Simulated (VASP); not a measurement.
# Sc2Ga3N3 (P-62m) in VASP: notebook

The runs below take Sc2Ga3N3 through single point, with PBE.

All numbers are computed with VASP 6.6.1; they aren't measurements. Logs are shortened: lines on timing, memory, paths and dates and some standing lists are left out, and cuts for length are marked.

### Step 1. The cell of the first run

Symmetry: P-62m, No. 189, hexagonal system. The conventional cell has a = 6.016 Å, b = 6.016 Å, c = 4.332 Å, α = 90.00°, β = 90.00°, γ = 120.00°. Within 2.7 Å of Sc (site symmetry -62m) lie 3 N at 2.04 Å and 2 Sc at 2.17 Å. Sc (site symmetry -62m) has 2 Sc at 2.17 Å and 3 Ga at 2.84 Å and 6 N at 2.98 Å within 3.0 Å. Within 3.2 Å of Ga (site symmetry m2m) lie 2 N at 2.31 Å and 2 Sc at 2.84 to 3.18 Å and 4 Ga at 3.02 Å. Within 2.7 Å of N (site symmetry m2m) lie 1 Sc at 2.04 Å and 2 Ga at 2.31 Å.

The cell was generated, and may not be a known phase.

### Step 2. Single point, PBE

File INCAR:

```
PREC     = Accurate       # precision mode
ENCUT    = 600            # plane-wave cutoff, eV
EDIFF    = 1E-6           # SCF threshold, eV
ISMEAR   = 0              # smearing method
SIGMA    = 0.15           # smearing width, eV
LREAL    = False          # projectors in reciprocal space
LASPH    = True           # aspherical terms in the spheres
NELM     = 120            # most SCF steps
ALGO     = Normal         # electronic algorithm
ISIF     = 2              # what is computed and relaxed
LWAVE    = False          # write WAVECAR
LCHARG   = True           # write CHGCAR
GGA      = PE             # functional
LELF     = True           # ELF
LVHAR    = True         
NBANDS   = 48             # bands
GGA_COMPAT= False
```

File KPOINTS:

```
Automatic mesh
0
Gamma
  3 3 2
```

File POSCAR:

```
Sc2Ga3N3
1.0
    6.0159092663      0.0000000032      0.0000000000
   -3.0079546360      5.2099302499      0.0000000000
    0.0000000000      0.0000000000      4.3316426059
Sc Ga N
2 3 3
Direct
    0.0000000000      0.0000000000      0.0000000000
    0.0000000000      0.0000000000      0.5000000000
    0.4713307071      0.0000000000      0.5000000000
    0.0000000000      0.4713307071      0.5000000000
    0.5286692929      0.5286692929      0.5000000000
    0.3395103263      0.0000000000      0.0000000000
    0.0000000000      0.3395103263      0.0000000000
    0.6604896737      0.6604896737      0.0000000000
```

Potentials or basis: VASP PAW PBE potentials, release 64 (Sc_sv, Ga_d, N).

Started as:

```
$ cat potpaw_PBE.64/Sc_sv/POTCAR potpaw_PBE.64/Ga_d/POTCAR potpaw_PBE.64/N/POTCAR > POTCAR
$ mpirun -np 1 vasp_std > vasp.out
```

OUTCAR:

```text
PREC = Accurate
   ENCUT = 600
   EDIFF = 1E-6
   ISMEAR = 0
   LREAL = False
   LASPH = True
   NELM = 120
   ISIF = 2
   GGA = PE

 ion  position               nearest neighbor table
   1  0.000  0.000  0.000-   8 2.04   6 2.04   7 2.04   2 2.17   2 2.17
   2  0.000  0.000  0.500-   1 2.17   1 2.17   5 2.84   3 2.84   4 2.84
   3  0.471  0.000  0.500-   6 2.31   6 2.31   2 2.84
   4  0.000  0.471  0.500-   7 2.31   7 2.31   2 2.84
   5  0.529  0.529  0.500-   8 2.31   8 2.31   2 2.84
   6  0.340  0.000  0.000-   1 2.04   3 2.31   3 2.31
   7  0.000  0.340  0.000-   1 2.04   4 2.31   4 2.31
   8  0.660  0.660  0.000-   1 2.04   5 2.31   5 2.31

  LATTYP: Found a hexagonal cell.
 ALAT       =     6.0159092663
 C/A-ratio  =     0.7200312395

  Lattice vectors:

 A1 = (   6.0159092663,   0.0000000032,   0.0000000000)
 A2 = (  -3.0079546360,   5.2099302499,   0.0000000000)
 A3 = (   0.0000000000,   0.0000000000,   4.3316426059)

Analysis of symmetry for initial positions (statically):
=====================================================================
 Subroutine PRICEL returns:
 Original cell was already a primitive cell.

 Routine SETGRP: Setting up the symmetry group for a
 hexagonal supercell.

 Subroutine GETGRP returns: Found 12 space group operations
 (whereof 12 operations were pure point group operations)
 out of a pool of 24 trial point group operations.

The static configuration has the point symmetry D_3h.

Analysis of symmetry for dynamics (positions and initial velocities):
=====================================================================
 Subroutine PRICEL returns:
 Original cell was already a primitive cell.

 Routine SETGRP: Setting up the symmetry group for a
 hexagonal supercell.

 Subroutine GETGRP returns: Found 12 space group operations
 (whereof 12 operations were pure point group operations)
 out of a pool of 24 trial point group operations.

The dynamic configuration has the point symmetry D_3h.

 Subroutine INISYM returns: Found 12 space group operations
 (whereof 12 operations are pure point group operations),
 and found     1 'primitive' translations

----------------------------------------------------------------------------------------

                                     Primitive cell

  volume of cell :     135.7644

  direct lattice vectors                    reciprocal lattice vectors
     6.015909266  0.000000003  0.000000000     0.166225911  0.095970575  0.000000000
    -3.007954636  5.209930250  0.000000000    -0.000000000  0.191941149  0.000000000
     0.000000000  0.000000000  4.331642606     0.000000000  0.000000000  0.230859305

  length of vectors
     6.015909266  6.015909266  4.331642606     0.191941149  0.191941149  0.230859305

  position of ions in fractional coordinates (direct lattice)
     0.000000000  0.000000000  0.000000000
     0.000000000  0.000000000  0.500000000
     0.471330707  0.000000000  0.500000000
     1.000000000  0.471330707  0.500000000
     0.528669293  0.528669293  0.500000000
     0.339510326  0.000000000  0.000000000
     1.000000000  0.339510326  0.000000000
     0.660489674  0.660489674  0.000000000

  ion indices of the primitive-cell ions
   primitive index   ion index
                 1           1
                 2           2
                 3           3
                 4           4
                 5           5
                 6           6
                 7           7
                 8           8

----------------------------------------------------------------------------------------

 KPOINTS: Automatic mesh

Automatic generation of k-mesh.
 Grid dimensions read from file:
 generate k-points for:    3    3    2

 Generating k-lattice:

  Cartesian coordinates                     Fractional coordinates (reciprocal lattice)
     0.055408637  0.031990192  0.000000000     0.333333333  0.000000000  0.000000000
    -0.000000000  0.063980383  0.000000000     0.000000000  0.333333333  0.000000000
     0.000000000  0.000000000  0.115429652     0.000000000  0.000000000  0.500000000

  Length of vectors
     0.063980383  0.063980383  0.115429652

  Shift w.r.t. Gamma in fractional coordinates (k-lattice)
     0.000000000  0.000000000  0.000000000

 Subroutine IBZKPT returns following result:
 ===========================================

 Found      6 irreducible k-points:

 Following reciprocal coordinates:
            Coordinates               Weight
  0.000000  0.000000  0.000000      1.000000
  0.333333  0.000000  0.000000      6.000000
  0.333333  0.333333  0.000000      2.000000
  0.000000  0.000000  0.500000      1.000000
  0.333333  0.000000  0.500000      6.000000
  0.333333  0.333333  0.500000      2.000000
   k-points           NKPTS =      6   k-points in BZ     NKDIM =      6   number of bands    NBANDS=     48
   number of dos      NEDOS =    301   number of ions     NIONS =      8
   total plane-waves  NPLWV =  82944
   dimension x,y,z NGX =    48 NGY =   48 NGZ =   36
   dimension x,y,z NGXF=    96 NGYF=   96 NGZF=   72
   ions per type =               2   3   3
   NGX,Y,Z   is equivalent  to a cutoff of  13.26, 13.26, 13.82 a.u.
   NGXF,Y,Z  is equivalent  to a cutoff of  26.53, 26.53, 27.63 a.u.
 SYSTEM =  unknown system
   PREC   = accura    normal or accurate (medium, high low for compatibility)
   ISTART =      0    job   : 0-new  1-cont  2-samecut
   ICHARG =      2    charge: 1-file 2-atom 10-const
   ISPIN  =      1    spin polarized calculation?
   LNONCOLLINEAR =      F non collinear calculations
   LSORBIT =      F    spin-orbit coupling
   LASPH  =      T    aspherical Exc in radial PAW
   ENCUT  =  600.0 eV  44.10 Ry    6.64 a.u.  12.02 12.02  8.65*2*pi/ulx,y,z
   NELM   =    120;   NELMIN=  2; NELMDL= -5     # of ELM steps
   EDIFF  = 0.1E-05   stopping-criterion for ELM
   LREAL  =      F    real-space projection
[... 7 lines left out ...]
   TEBEG  =    0.0;   TEEND  =   0.0 temperature during run
   PSTRESS=    0.0 pullay stress
   NELECT =      76.0000    total number of electrons
   NUPDOWN=      -1.0000    fix difference up-down
   EMIN   =  10.00;   EMAX   =-10.00  energy-range for DOS
   EFERMI =   0.00;   METHOD = LEGACY
   ISMEAR =     0;   SIGMA  =   0.15  broadening in eV -4-tet -1-fermi 0-gaus
   EFERMI_NEDOS =   21; number of points for ismear=-14 and -15
   IALGO  =     38    algorithm
   IMIX   =      4    mixing-type and parameters
     AMIX     =   0.40;   BMIX     =  1.00
     AMIX_MAG =   1.60;   BMIX_MAG =  1.00
  volume/ion in A,a.u.               =      16.97       114.52
  Fermi-wavevector in a.u.,A,eV,Ry     =   1.349224  2.549664 24.768123  1.820406
  Thomas-Fermi vector in A             =   2.476829
   LORBIT       =      0    0 simple, 1 ext, 2 COOP (PROOUT), +10 PAW based schemes
   GGA     = PE    functional components
   LHFCALC =     F    Hartree Fock is set to
   AEXX    =    0.0000 exact exchange contribution
   IVDW    =     0    specifies the selected vdW correction
   LEPSILON=     F    determine dielectric tensor
   LRPA    =     F    only Hartree local field effects (RPA)
 non-spin polarized calculation
 Gauss-broadening in eV      SIGMA  =   0.15
  energy-cutoff  :      600.00
  volume of cell :      135.76
 maximum number of plane-waves:      4530
   NGX = 25   NGY = 25   NGZ = 17

 number of electron      76.0000011 magnetization

 Free energy of the ion-electron system (eV)
  ---------------------------------------------------
  ext. energy  EPLUGINS =         0.00000000
  ---------------------------------------------------
  free energy    TOTEN  =       -38.59027897 eV

  energy without entropy =      -38.53298074  energy(sigma->0) =      -38.56162985

 E-fermi :   2.9837     XC(G=0): -10.2376

 val. band max:        2.9739456533   @ k =   0.3333   0.3333   0.0000
 cond. band min:       3.0619336146   @ k =   0.3333   0.0000   0.5000
 fundamental gap:      0.0879879613
 Fermi energy:         2.9836911714

 k-point     1 :       0.0000    0.0000    0.0000
  band No.  band energies     occupation
      1     -46.6157      2.00000
      2     -44.2996      2.00000
      3     -27.1842      2.00000
      4     -25.1076      2.00000
      5     -25.1076      2.00000
      6     -22.9985      2.00000
[... 40 lines left out ...]
     47       6.7650      0.00000
     48       9.1845      0.00000

 k-point     2 :       0.3333    0.0000    0.0000
  band No.  band energies     occupation
      1     -46.6157      2.00000
      2     -44.2996      2.00000
      3     -27.1842      2.00000
      4     -25.1087      2.00000
      5     -25.1080      2.00000
      6     -22.9991      2.00000
[... 40 lines left out ...]
     47       8.0468      0.00000
     48       8.8676      0.00000

 k-point     3 :       0.3333    0.3333    0.0000
  band No.  band energies     occupation
      1     -46.6157      2.00000
      2     -44.2996      2.00000
      3     -27.1842      2.00000
      4     -25.1087      2.00000
      5     -25.1087      2.00000
      6     -22.9990      2.00000
[... 40 lines left out ...]
     47       9.0395      0.00000
     48       9.0403      0.00000

 k-point     4 :       0.0000    0.0000    0.5000
  band No.  band energies     occupation
      1     -46.4604      2.00000
      2     -44.5313      2.00000
      3     -25.4983      2.00000
      4     -25.0361      2.00000
      5     -25.0361      2.00000
      6     -24.0334      2.00000
[... 40 lines left out ...]
     47       6.5508      0.00000
     48       7.4069      0.00000

 k-point     5 :       0.3333    0.0000    0.5000
  band No.  band energies     occupation
      1     -46.4604      2.00000
      2     -44.5313      2.00000
      3     -25.4983      2.00000
      4     -25.0371      2.00000
      5     -25.0364      2.00000
      6     -24.0334      2.00000
[... 40 lines left out ...]
     47       7.0666      0.00000
     48       7.3044      0.00000

 k-point     6 :       0.3333    0.3333    0.5000
  band No.  band energies     occupation
      1     -46.4604      2.00000
      2     -44.5313      2.00000
      3     -25.4983      2.00000
      4     -25.0371      2.00000
      5     -25.0371      2.00000
      6     -24.0334      2.00000
[... 40 lines left out ...]
     47       6.7308      0.00000
     48       7.2484      0.00000

------------------------ aborting loop because EDIFF is reached ----------------------------------------

  FORCE on cell =-STRESS in cart. coord.  units (eV):
  Direction    XX          YY          ZZ          XY          YZ          ZX
  --------------------------------------------------------------------------------------
  -------------------------------------------------------------------------------------
  Total        0.3014067      0.3014067      0.5200770     -0.0000000      0.0000000      0.0000000
  in kB        3.5569493      3.5569493      6.1375131     -0.0000000      0.0000000      0.0000000
  external PRESSURE =       4.4171372 kB  Pullay stress =       0.0000000 kB

 VOLUME and BASIS-vectors are now :
 -----------------------------------------------------------------------------
  energy-cutoff  :      600.00
  volume of cell :      135.76
      direct lattice vectors                 reciprocal lattice vectors
     6.015909266  0.000000003  0.000000000     0.166225911  0.095970575  0.000000000
    -3.007954636  5.209930250  0.000000000    -0.000000000  0.191941149  0.000000000
     0.000000000  0.000000000  4.331642606     0.000000000  0.000000000  0.230859305

 POSITION                                       TOTAL-FORCE (eV/Angst)
 -----------------------------------------------------------------------------------
      0.00000      0.00000      0.00000         0.000000     -0.000000      0.000000
      0.00000      0.00000      2.16582         0.000000     -0.000000      0.000000
      2.83548      0.00000      2.16582         0.004842      0.000000     -0.000000
     -1.41774      2.45560      2.16582        -0.002421      0.004194     -0.000000
      1.59021      2.75433      2.16582        -0.002421     -0.004194      0.000000
      2.04246      0.00000      0.00000         0.122487      0.000000      0.000000
     -1.02123      1.76883      0.00000        -0.061244      0.106077      0.000000
      1.98672      3.44111      0.00000        -0.061244     -0.106077      0.000000
 -----------------------------------------------------------------------------------
    total drift:                               -0.000003     -0.000006      0.000002

  FREE ENERGIE OF THE ION-ELECTRON SYSTEM (eV)
  ---------------------------------------------------
  free  energy   TOTEN  =       -38.5902789692 eV

  energy  without entropy=      -38.5329807363  energy(sigma->0) =      -38.56162985
```

Run time: 77 s. Hardware: 1 thread of Intel Xeon (Emerald Rapids), shared host; peak memory 0.29 GiB.

What came out:

```
Free energy            : -38.5903 eV
Pressure               : 0.4 GPa
Largest force          : 0.122 eV/Å
Band gap on the k mesh : zero (bands 38 and 39 overlap by 0.78 eV)
```

Forces in eV/Å, atoms in the order of the input:
```
Sc   0.000  0.000  0.000
Sc   0.000  0.000  0.000
Ga   0.005  0.000  0.000
Ga  -0.002  0.004  0.000
Ga  -0.002 -0.004  0.000
N    0.122  0.000  0.000
N   -0.061  0.106  0.000
N   -0.061 -0.106  0.000
```

Levels at points of the mesh, in eV from the Fermi level:
| k point | band 34 | band 35 | band 36 | band 37 | band 38 | band 39 | band 40 | band 41 | band 42 | band 43 |
| --- | --- | --- | --- | --- | --- | --- | --- | --- | --- | --- |
| (0.00, 0.00, 0.00) | -1.42 | -0.99 | -0.99 | -0.67 | -0.58 | -0.58 | 0.40 | 0.40 | 1.32 | 1.52 |
| (0.00, 0.00, 0.50) | -1.33 | -1.13 | -0.95 | -0.65 | -0.65 | 0.54 | 1.99 | 1.99 | 2.51 | 2.51 |

Caveat: the k points lie up to 0.73 Å⁻¹ apart, too coarse for converged energies and pressures of a metal.

### Step 3. Single point, PBE

This run uses another cell than the first one, of 13.13 Å³/atom.

File INCAR:

```
ALGO = Normal
EDIFF = 1E-6
ENCUT = 600
GGA = PE
GGA_COMPAT = F
ISIF = 2
ISMEAR = 0
LASPH = T
LCHARG = F
LREAL = F
LWAVE = F
NBANDS = 48
NELM = 120
PREC = Accurate
SIGMA = 0.15
```

File KPOINTS:

```
k-points
0
Gamma
  2 2 4
```

File POSCAR:

```
Sc2Ga3N3
1.0
    6.1207154501      0.0000000026      0.0000000000
   -3.0603577273      5.3006950678      0.0000000000
    0.0000000000      0.0000000000      3.2365922526
Sc Ga N
2 3 3
Direct
    0.3333333333      0.6666666667      0.0000000000
    0.6666666667      0.3333333333      0.0000000000
    0.2417479746      0.0000000000      0.5000000000
    0.7582520254      0.7582520254      0.5000000000
    0.0000000000      0.2417479746      0.5000000000
    0.7178302785      0.0000000000      0.0000000000
    0.2821697215      0.2821697215      0.0000000000
    0.0000000000      0.7178302785      0.0000000000
```

Potentials or basis: VASP PAW PBE potentials, release 64 (Sc_sv, Ga_d, N).

Started as:

```
$ cat potpaw_PBE.64/Sc_sv/POTCAR potpaw_PBE.64/Ga_d/POTCAR potpaw_PBE.64/N/POTCAR > POTCAR
$ mpirun -np 1 vasp_std > vasp.out
```

Wall time 44 s (1 thread of Intel Xeon 8481C, shared host); peak memory 0.26 GiB.

Results (log left out):

```
Free energy            : -47.8681 eV
Pressure               : 0.5 GPa
Largest force          : 0.012 eV/Å
Band gap on the k mesh : zero (filled and empty bands touch)
```

Forces on the atoms (eV/Å):
```
Sc   0.000  0.000  0.000
Sc   0.000  0.000  0.000
Ga   0.012  0.000  0.000
Ga  -0.006 -0.010  0.000
Ga  -0.006  0.010  0.000
N    0.011  0.000  0.000
N   -0.005 -0.009  0.000
N   -0.005  0.009  0.000
```

Stress tensor (GPa, compression positive):
```
0.26 0.00 0.00
0.00 0.26 0.00
0.00 0.00 0.90
```

Levels at points of the mesh, in eV from the Fermi level:
```tsv
k point	band 36	band 37	band 38	band 39	band 40	band 41
(0.00, 0.00, 0.00)	-1.73	-0.27	0.07	0.07	0.69	2.36
(0.50, 0.00, 0.00)	-1.71	-1.53	-0.99	0.10	1.08	1.89
(0.00, 0.00, 0.50)	-2.14	-2.14	-1.34	1.69	1.69	1.90
(0.50, 0.00, 0.50)	-1.65	-1.50	-0.74	0.52	0.92	1.79
```

Caveat: the k points lie up to 0.59 Å⁻¹ apart.

The gap in the log of VASP goes by the Fermi energy; the results here count the filled bands.